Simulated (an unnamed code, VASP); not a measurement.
Ta2TiSi3: VASP beside the unnamed code

The input INCAR:

```
PREC = Accurate ; ENCUT = 600
EDIFF = 1E-6 ; ISMEAR = 0
SIGMA = 0.1 ; LREAL = False
LASPH = True ; NELM = 100
ALGO = Normal ; ISIF = 3
LWAVE = False ; LCHARG = False
GGA = PE ; IBRION = 2
NSW = 100 ; EDIFFG = -0.01
```

Contents of KPOINTS:

```
regular mesh
0
Gamma
  10 10 6
```

POSCAR

```
Ta2TiSi3
1.0
    3.5801516781      0.0000000000      0.0000000000
    0.0000000000      3.5801516781      0.0000000000
    0.0000000000      0.0000000000      7.8029910696
Ti Ta Si
1 2 3
Direct
    0.0000000000      0.0000000000      0.0000000000
    0.0000000000      0.5000000000      0.7327087024
    0.5000000000      0.0000000000      0.2672912976
    0.0000000000      0.5000000000      0.3815596536
    0.5000000000      0.0000000000      0.6184403464
    0.5000000000      0.5000000000      0.0000000000
```

Input for the unnamed code:

```yaml
crystal:
  lattice:
    - [3.5801516781, 0.0, 0.0]
    - [0.0, 3.5801516781, 0.0]
    - [0.0, 0.0, 7.8029910696]
  atoms:
    - { symbol: Ti, position: [0.0, 0.0, 0.0] }
    - { symbol: Ta, position: [0.0, 0.5, 0.7327087024] }
    - { symbol: Ta, position: [0.5, 0.0, 0.2672912976] }
    - { symbol: Si, position: [0.0, 0.5, 0.3815596536] }
    - { symbol: Si, position: [0.5, 0.0, 0.6184403464] }
    - { symbol: Si, position: [0.5, 0.5, 0.0] }
basis:
  ecutwfc: 420
kpoints:
  mp_grid: { grid: [10, 10, 6] }
hamiltonian:
  xc: pbe
scf:
  occupations: { method: gaussian, width: 0.1 }
output:
  forces: true
  stress: true
  eigenvalues: true
relax:
  adjacent_minimum: "off"
  f_tol: 0.01
  max_steps: 80
  cell: { stress_tol: 0.05 }
```

Change from the starting cell: species swapped into the Ti2CuSb3 type (P-4m2, No. 115).

Alike in both runs: task relaxation of cell and atoms; functional PBE; k mesh 10 × 10 × 6; occupations gaussian, width 0.1 eV; no spin polarisation.

|  | VASP | unnamed code |
| --- | --- | --- |
| version | VASP 6.6.1 | unnamed code |
| potentials or method | VASP PAW PBE potentials, release 64 (Ti_sv, Ta_pv, Si) | scalar-relativistic, plane waves, PAW |
| plane-wave cutoff (eV) | 600 | 420 |
| valence electrons in the cell | 46 | 50 |

```tsv
	VASP	unnamed code	unnamed code less VASP
gap on the k mesh at the Fermi level, each at its own relaxed structure (eV)	none	none	-
relaxed volume (Å³/atom)	15.22	15.22	0.000
relaxed length of the cell vector where the two differ most in proportion (Å)	7.405	7.405	+0.0006
```

A gap of «none» marks a metal or a gap that the smearing closes. VASP's potentials hold 46 valence electrons a cell and the unnamed code's 50, so a difference there can come from the potentials and not from the codes.

Neither program's run includes spin-orbit coupling.

Cost of the runs:

- unnamed code: 5.9 min of wall time on 1 thread of an Arm Neoverse V1, started by `dft run input.yaml --threads 1 --pin off --max-ram 2560MiB --backend cpu --events-out ev --progress --plain --runs-dir out`.

Each time is that of a single run on a host shared with other jobs, which can slow it. The unnamed code's time covers its whole relaxation, of 13 steps. The unnamed code was a development build.
